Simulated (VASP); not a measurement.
# Cu (P6_3/mmc) in VASP: notebook

Cu is run at these levels: PBEsol; tasks: single point, relaxation of cell and atoms.

Program: VASP 6.6.1. These are calculated values, not measurements. Logs are shortened: lines on timing, memory, paths and dates and some standing lists are left out, and cuts for length are marked.

### 1 The cell of the first run

Symmetry: P6_3/mmc, No. 194, hexagonal system. The conventional cell has a = 2.447 Å, b = 2.447 Å, c = 3.977 Å, α = 90.00°, β = 90.00°, γ = 120.00°. Within 3.2 Å of Cu (site symmetry -6m2) lie 12 Cu at 2.44 to 2.45 Å.

This isn't the form of Cu at room conditions, which is fcc.

### 2 Single point, PBEsol

INCAR reads:

```
SYSTEM = Cu
  ALGO = Normal
  EDIFF = 1E-6
  ENCUT = 600
  GGA = PS
  GGA_COMPAT = .FALSE.
  ISIF = 2
  ISMEAR = -1
  LASPH = .TRUE.
  LCHARG = .FALSE.
  LREAL = .FALSE.
  LWAVE = .FALSE.
  NBANDS = 18
  NELM = 120
  PREC = Accurate
  SIGMA = 0.05
```

KPOINTS reads:

```
k-points
0
G
  10 10 6
  0 0 0
```

POSCAR reads:

```
Cu
1.0
    2.4470944077      0.0000000000      0.0000000000
   -1.2235472039      2.1192459226      0.0000000000
    0.0000000000      0.0000000000      3.9765674947
Cu
2
Direct
    0.3333333333      0.6666666667      0.2500000000
    0.6666666667      0.3333333333      0.7500000000
```

Potentials or basis: VASP PAW PBE potentials, release 64 (Cu).

On the command line:

```
> cat potpaw_PBE.64/Cu/POTCAR > POTCAR
> mpirun -np 1 vasp_std > vasp.out
```

OUTCAR:

```text
SYSTEM = Cu
   EDIFF = 1E-6
   ENCUT = 600
   GGA = PS
   ISIF = 2
   ISMEAR = -1
   LASPH = .TRUE.
   LREAL = .FALSE.
   NELM = 120
   PREC = Accurate

 ion  position               nearest neighbor table
   1  0.333  0.667  0.250-   2 2.44   2 2.44   2 2.44   2 2.44   2 2.44   2 2.44
   2  0.667  0.333  0.750-   1 2.44   1 2.44   1 2.44   1 2.44   1 2.44   1 2.44

  LATTYP: Found a hexagonal cell.
 ALAT       =     2.4470944077
 C/A-ratio  =     1.6250159709

  Lattice vectors:

 A1 = (   2.4470944077,   0.0000000000,   0.0000000000)
 A2 = (  -1.2235472039,   2.1192459226,   0.0000000000)
 A3 = (   0.0000000000,   0.0000000000,   3.9765674947)

Analysis of symmetry for initial positions (statically):
=====================================================================
 Subroutine PRICEL returns:
 Original cell was already a primitive cell.

 Routine SETGRP: Setting up the symmetry group for a
 hexagonal supercell.

 Subroutine GETGRP returns: Found 24 space group operations
 (whereof 12 operations were pure point group operations)
 out of a pool of 24 trial point group operations.

The static configuration has the point symmetry D_3d.
 The point group associated with its full space group is D_6h.

Analysis of symmetry for dynamics (positions and initial velocities):
=====================================================================
 Subroutine PRICEL returns:
 Original cell was already a primitive cell.

 Routine SETGRP: Setting up the symmetry group for a
 hexagonal supercell.

 Subroutine GETGRP returns: Found 24 space group operations
 (whereof 12 operations were pure point group operations)
 out of a pool of 24 trial point group operations.

The dynamic configuration has the point symmetry D_3d.
 The point group associated with its full space group is D_6h.

 Subroutine INISYM returns: Found 24 space group operations
 (whereof 12 operations are pure point group operations),
 and found     1 'primitive' translations

----------------------------------------------------------------------------------------

                                     Primitive cell

  volume of cell :      20.6225

  direct lattice vectors                    reciprocal lattice vectors
     2.447094408  0.000000000  0.000000000     0.408647904  0.235932977  0.000000000
    -1.223547204  2.119245923  0.000000000     0.000000000  0.471865954  0.000000000
     0.000000000  0.000000000  3.976567495     0.000000000  0.000000000  0.251473162

  length of vectors
     2.447094408  2.447094408  3.976567495     0.471865954  0.471865954  0.251473162

  position of ions in fractional coordinates (direct lattice)
     0.333333333  0.666666667  0.250000000
     0.666666667  0.333333333  0.750000000

  ion indices of the primitive-cell ions
   primitive index   ion index
                 1           1
                 2           2

----------------------------------------------------------------------------------------

 KPOINTS: k-points

Automatic generation of k-mesh.
 Grid dimensions read from file:
 generate k-points for:   10   10    6

 Generating k-lattice:

  Cartesian coordinates                     Fractional coordinates (reciprocal lattice)
     0.040864790  0.023593298  0.000000000     0.100000000  0.000000000  0.000000000
     0.000000000  0.047186595  0.000000000     0.000000000  0.100000000  0.000000000
     0.000000000  0.000000000  0.041912194     0.000000000  0.000000000  0.166666667

  Length of vectors
     0.047186595  0.047186595  0.041912194

  Shift w.r.t. Gamma in fractional coordinates (k-lattice)
     0.000000000  0.000000000  0.000000000

 Subroutine IBZKPT returns following result:
 ===========================================

 Found     56 irreducible k-points:

 Following reciprocal coordinates:
            Coordinates               Weight
  0.000000  0.000000  0.000000      1.000000
  0.100000  0.000000  0.000000      6.000000
  0.200000  0.000000  0.000000      6.000000
  0.300000 -0.000000  0.000000      6.000000
  0.400000 -0.000000  0.000000      6.000000
  0.500000  0.000000  0.000000      3.000000
[... 16 lines left out ...]
  0.300000  0.100000  0.166667     24.000000
  0.400000  0.100000  0.166667     24.000000
 [... further k-points ...]
   k-points           NKPTS =     56   k-points in BZ     NKDIM =     56   number of bands    NBANDS=     18
   number of dos      NEDOS =    301   number of ions     NIONS =      2
   total plane-waves  NPLWV =  12800
   dimension x,y,z NGX =    20 NGY =   20 NGZ =   32
   dimension x,y,z NGXF=    40 NGYF=   40 NGZF=   64
   ions per type =               2
   NGX,Y,Z   is equivalent  to a cutoff of  13.59, 13.59, 13.38 a.u.
   NGXF,Y,Z  is equivalent  to a cutoff of  27.17, 27.17, 26.76 a.u.
 SYSTEM =  Cu
   PREC   = accura    normal or accurate (medium, high low for compatibility)
   ISTART =      0    job   : 0-new  1-cont  2-samecut
   ICHARG =      2    charge: 1-file 2-atom 10-const
   ISPIN  =      1    spin polarized calculation?
   LNONCOLLINEAR =      F non collinear calculations
   LSORBIT =      F    spin-orbit coupling
   LASPH  =      T    aspherical Exc in radial PAW
   ENCUT  =  600.0 eV  44.10 Ry    6.64 a.u.   4.89  4.89  7.94*2*pi/ulx,y,z
   NELM   =    120;   NELMIN=  2; NELMDL= -5     # of ELM steps
   EDIFF  = 0.1E-05   stopping-criterion for ELM
   LREAL  =      F    real-space projection
   EDIFFG = 0.1E-04   stopping-criterion for IOM
   NSW    =      0    number of steps for IOM
   IBRION =     -1    ionic relax: 0-MD 1-quasi-New 2-CG
   NFREE  =      0    steps in history (QN), initial steepest desc. (CG)
   ISIF   =      2    stress and relaxation
   ISYM   =      2    0-nonsym 1-usesym 2-fastsym
   POTIM  = 0.5000    time-step for ionic-motion
   TEBEG  =    0.0;   TEEND  =   0.0 temperature during run
   PSTRESS=    0.0 pullay stress
   NELECT =      22.0000    total number of electrons
   NUPDOWN=      -1.0000    fix difference up-down
   EMIN   =  10.00;   EMAX   =-10.00  energy-range for DOS
   EFERMI =   0.00;   METHOD = LEGACY
   ISMEAR =    -1;   SIGMA  =   0.05  broadening in eV -4-tet -1-fermi 0-gaus
   EFERMI_NEDOS =   21; number of points for ismear=-14 and -15
   IALGO  =     38    algorithm
   IMIX   =      4    mixing-type and parameters
     AMIX     =   0.40;   BMIX     =  1.00
     AMIX_MAG =   1.60;   BMIX_MAG =  1.00
  volume/ion in A,a.u.               =      10.31        69.58
  Fermi-wavevector in a.u.,A,eV,Ry     =   1.672767  3.161072 38.071156  2.798151
  Thomas-Fermi vector in A             =   2.757857
   LORBIT       =      0    0 simple, 1 ext, 2 COOP (PROOUT), +10 PAW based schemes
   GGA     = PS    functional components
   LHFCALC =     F    Hartree Fock is set to
   AEXX    =    0.0000 exact exchange contribution
   IVDW    =     0    specifies the selected vdW correction
   LEPSILON=     F    determine dielectric tensor
   LRPA    =     F    only Hartree local field effects (RPA)
 non-spin polarized calculation
  energy-cutoff  :      600.00
  volume of cell :       20.62
 maximum number of plane-waves:       704
 NGX is ok and might be reduce to    20

 number of electron      22.0000020 magnetization

 Free energy of the ion-electron system (eV)
  ---------------------------------------------------
  ext. energy  EPLUGINS =         0.00000000
  ---------------------------------------------------
  free energy    TOTEN  =        -8.45689662 eV

  energy without entropy =       -8.44861066  energy(sigma->0) =       -8.45275364

 E-fermi :   9.1033     XC(G=0): -13.7206

 val. band max:        9.0971679526   @ k =   0.4000   0.1000   0.3333
 cond. band min:       9.1543712218   @ k =   0.3000  -0.0000   0.3333
 fundamental gap:      0.0572032692
 Fermi energy:         9.1033484372

 k-point     1 :       0.0000    0.0000    0.0000
  band No.  band energies     occupation
      1      -1.2744      2.00000
      2       3.2855      2.00000
      3       5.7328      2.00000
      4       5.7885      2.00000
      5       5.7885      2.00000
      6       6.0536      2.00000
[... 10 lines left out ...]
     17      34.5118      0.00000
     18      34.5152      0.00000

 k-point     2 :       0.1000    0.0000    0.0000
  band No.  band energies     occupation
      1      -0.9201      2.00000
      2       3.4910      2.00000
      3       5.5257      2.00000
      4       5.9304      2.00000
      5       5.9346      2.00000
      6       6.0103      2.00000
[... 10 lines left out ...]
     17      34.8585      0.00000
     18      35.5414      0.00000

 k-point     3 :       0.2000    0.0000    0.0000
  band No.  band energies     occupation
      1       0.1005      2.00000
      2       3.9555      2.00000
      3       5.2376      2.00000
      4       5.2444      2.00000
      5       5.7955      2.00000
      6       6.0985      2.00000
[... 10 lines left out ...]
     17      30.8583      0.00000
     18      33.7154      0.00000

 k-point     4 :       0.3000   -0.0000    0.0000
  band No.  band energies     occupation
      1       1.6088      2.00000
      2       4.1606      2.00000
      3       4.5906      2.00000
      4       5.1593      2.00000
      5       5.7815      2.00000
      6       5.8852      2.00000
[... 10 lines left out ...]
     17      27.3647      0.00000
     18      31.0327      0.00000

 k-point     5 :       0.4000   -0.0000    0.0000
  band No.  band energies     occupation
      1       3.0449      2.00000
      2       3.9853      2.00000
      3       4.2161      2.00000
      4       5.3603      2.00000
      5       5.7280      2.00000
      6       5.8700      2.00000
[... 10 lines left out ...]
     17      23.7730      0.00000
     18      30.2390      0.00000

 k-point     6 :       0.5000    0.0000    0.0000
  band No.  band energies     occupation
      1       3.5995      2.00000
      2       3.8249      2.00000
      3       4.0946      2.00000
      4       5.6271      2.00000
      5       5.6707      2.00000
      6       5.8096      2.00000
[... 10 lines left out ...]
     17      23.2420      0.00000
     18      30.0564      0.00000

 k-point     7 :       0.1000    0.1000    0.0000
  band No.  band energies     occupation
      1      -0.2310      2.00000
      2       3.8397      2.00000
      3       5.2873      2.00000
      4       5.4802      2.00000
      5       5.8702      2.00000
      6       6.0586      2.00000
[... 10 lines left out ...]
     17      33.2328      0.00000
     18      33.4634      0.00000

 k-point     8 :       0.2000    0.1000    0.0000
  band No.  band energies     occupation
      1       1.0517      2.00000
      2       4.2463      2.00000
      3       4.8241      2.00000
      4       5.0205      2.00000
      5       5.7729      2.00000
      6       5.8223      2.00000
[... 10 lines left out ...]
     17      30.0961      0.00000
     18      31.5270      0.00000
[... 229 lines left out ...]
     17      26.1069      0.00000
     18      30.3831      0.00000

 k-point    20 :       0.5000    0.0000    0.1667
  band No.  band energies     occupation
      1       3.4393      2.00000
      2       3.8526      2.00000
      3       4.4328      2.00000
      4       4.9417      2.00000
      5       5.7729      2.00000
      6       6.0969      2.00000
[... 10 lines left out ...]
     17      23.6607      0.00000
     18      30.1609      0.00000

 k-point    21 :       0.1000    0.1000    0.1667
  band No.  band energies     occupation
      1       0.0335      2.00000
      2       3.7562      2.00000
      3       5.2145      2.00000
      4       5.3183      2.00000
      5       5.7889      2.00000
      6       5.9439      2.00000
[... 10 lines left out ...]
     17      31.4017      0.00000
     18      33.5665      0.00000

 k-point    22 :       0.2000    0.1000    0.1667
  band No.  band energies     occupation
      1       1.2819      2.00000
      2       4.2544      2.00000
      3       4.6710      2.00000
      4       5.0725      2.00000
      5       5.6455      2.00000
      6       5.9084      2.00000
[... 10 lines left out ...]
     17      29.7764      0.00000
     18      31.9758      0.00000

 k-point    23 :       0.3000    0.1000    0.1667
  band No.  band energies     occupation
      1       2.7300      2.00000
      2       4.2055      2.00000
      3       4.3948      2.00000
      4       5.0368      2.00000
      5       5.6700      2.00000
      6       5.9646      2.00000
[... 10 lines left out ...]
     17      28.2683      0.00000
     18      28.5390      0.00000

 k-point    24 :       0.4000    0.1000    0.1667
  band No.  band energies     occupation
      1       3.5141      2.00000
      2       4.0179      2.00000
      3       4.4458      2.00000
      4       4.9308      2.00000
      5       5.6472      2.00000
      6       6.1492      2.00000
[... 10 lines left out ...]
     17      24.8260      0.00000
     18      27.8376      0.00000

 [... further k-points ...]

------------------------ aborting loop because EDIFF is reached ----------------------------------------

  FORCE on cell =-STRESS in cart. coord.  units (eV):
  Direction    XX          YY          ZZ          XY          YZ          ZX
  --------------------------------------------------------------------------------------
  -------------------------------------------------------------------------------------
  Total        2.6817472      2.6817472      2.6554304     -0.0000000      0.0000000     -0.0000000
  in kB      208.3473483    208.3473483    206.3027701     -0.0000000      0.0000000     -0.0000000
  external PRESSURE =     207.6658222 kB  Pullay stress =       0.0000000 kB

 VOLUME and BASIS-vectors are now :
 -----------------------------------------------------------------------------
  energy-cutoff  :      600.00
  volume of cell :       20.62
      direct lattice vectors                 reciprocal lattice vectors
     2.447094408  0.000000000  0.000000000     0.408647904  0.235932977  0.000000000
    -1.223547204  2.119245923  0.000000000     0.000000000  0.471865954  0.000000000
     0.000000000  0.000000000  3.976567495     0.000000000  0.000000000  0.251473162

 POSITION                                       TOTAL-FORCE (eV/Angst)
 -----------------------------------------------------------------------------------
     -0.00000      1.41283      0.99414        -0.000000      0.000000      0.000000
      1.22355      0.70642      2.98243         0.000000     -0.000000      0.000000
 -----------------------------------------------------------------------------------
    total drift:                                0.000000     -0.000000      0.000000

  FREE ENERGIE OF THE ION-ELECTRON SYSTEM (eV)
  ---------------------------------------------------
  free  energy   TOTEN  =        -8.4568966236 eV

  energy  without entropy=       -8.4486106619  energy(sigma->0) =       -8.45275364
```

Run time: 17 s. Hardware: 1 thread of Intel Xeon 8481C, shared host; peak memory 0.15 GiB.

What came out:

| Quantity | Value |
| --- | --- |
| Free energy | -8.4569 eV |
| Pressure | 20.8 GPa |
| Band gap on the k mesh | zero (bands 11 and 12 overlap by 5.48 eV) |

Caveat: the cell stands under pressure; the PAW data sets were made with another functional, which shifts forces and pressure a little.

[end of part 1 of 2]

The gap in the log of VASP goes by the Fermi energy; the results here count the filled bands.